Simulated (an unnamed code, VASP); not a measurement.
## Si16B: VASP beside the unnamed code

```xyz
17
Lattice="0.0000 5.4300 5.4300 5.4300 0.0000 5.4300 5.4300 5.4300 0.0000" Properties=species:S:1:pos:R:3 pbc="T T T"
Si   -0.0242   -0.0246   -0.0299
Si    1.3514    1.3460    1.2903
Si    2.7117    2.7073   -0.0577
Si    4.0572    4.0559    1.3124
Si    2.6732    0.0114    2.6975
Si    4.0548    1.4002    3.9991
Si    5.4416    2.7455    2.6729
Si    6.7738    4.0847    4.0528
Si    0.0131    2.6655    2.6936
Si    1.3904    4.0589    3.9928
Si    2.7448    5.4398    2.6714
Si    4.0868    6.7688    4.0509
Si    2.7556    2.7649    5.5002
Si    4.1588    4.1551    6.8560
Si    5.4569    5.4545    5.4144
Si    6.7922    6.7922    6.7889
B     5.2583    5.2727    8.6027
```

Alike in both runs: functional PBE; k mesh 2 × 2 × 2; occupations fermi-dirac, width 0.05 eV; collinear spin.

The unnamed code relaxed the structure, and its values are those at the end. VASP's run is a single point on that final structure, the one shown.

|  | VASP | unnamed code |
| --- | --- | --- |
| version | VASP 6.6.1 | unnamed code |
| potentials or method | VASP PAW PBE potentials, release 64 (Si, B) | scalar-relativistic, plane waves, PAW |
| plane-wave cutoff (eV) | 520 | 420 |
| valence electrons in the cell | 67 | 67 |

VASP gave:

* rms of the force components (eV/Å): 0.009
* net moment per atom (μB): 0.00

Problem. What did the unnamed code give for the same quantities?

Solution. rms of the force components (eV/Å): 0.008; net moment per atom (μB): 0.00.

The unnamed code's warnings: seeded moment not kept.

The k mesh is coarse, so the values compare programs but aren't converged.

Cost of the runs:

|  | VASP | unnamed code |
| --- | --- | --- |
| wall time | not given | 159 s |
| run on | 1 core | 1 thread |
| processor | Intel Xeon Platinum 8488C (Sapphire Rapids) | Intel Xeon 6975P-C (Granite Rapids) |
| launch command | `mpirun -np 1 vasp_std > vasp.out` | `dft run input.yaml --threads 1 --pin off --max-ram 3072MiB --backend cpu --events-out ev --progress --plain --runs-dir out` |

Each run was timed once on a host shared with other jobs, which can slow it. The unnamed code's time covers its whole relaxation, of 15 steps. The unnamed code was a development build. These times show the scale of the cost.
